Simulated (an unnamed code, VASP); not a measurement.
# One calculation of PbSe2, two programs

```
Pb Se
1.0
     4.13091    0.00000    0.00000
     0.00000    4.13091    0.00000
     0.00000    0.00000    5.68158
Pb Se
1 2
Direct
  0.00000 0.00000 0.00000
  0.00000 0.00000 0.50000
  0.50000 0.50000 0.00000
```

Change from the starting cell: ordered vacancies on the cation sites of rock salt (P4/mmm, No. 123).

Alike in both runs: functional PBE; k mesh 12 × 12 × 8; occupations gaussian, width 0.1 eV; no spin polarisation.

The unnamed code relaxed the structure, and its values are those at the end. VASP's run is a single point on that final structure, the one shown.

|  | VASP | unnamed code |
| --- | --- | --- |
| version | VASP 6.6.1 | unnamed code |
| potentials or method | VASP PAW PBE potentials, release 64 (Pb_d, Se), cutoff 520 eV | scalar-relativistic, plane waves, PAW |
| valence electrons in the cell | 26 | 46 |

```tsv
	VASP	unnamed code	unnamed code less VASP
gap on the k mesh at the Fermi level (eV)	none	none	-
pressure (GPa)	0.0	0.0	0.00
```

A gap of «none» marks a metal or a gap that the smearing closes. The functional is the same, so the differences come from potentials, cutoffs and numerics. VASP's potentials hold 26 valence electrons a cell and the unnamed code's 46, so a difference there can come from the potentials and not from the codes.

Neither program's run includes spin-orbit coupling.

Cost of the runs:

- unnamed code: 203 s of wall time on 1 thread of an Arm Neoverse V1, started by `dft run input.yaml --threads 1 --pin off --max-ram 2048MiB --backend cpu --events-out ev --progress --plain --runs-dir out`.

Each time is that of a single run on a host shared with other jobs, which can slow it. The unnamed code's time covers its whole relaxation, of 6 steps. The unnamed code was a development build. These times show the scale of the cost.
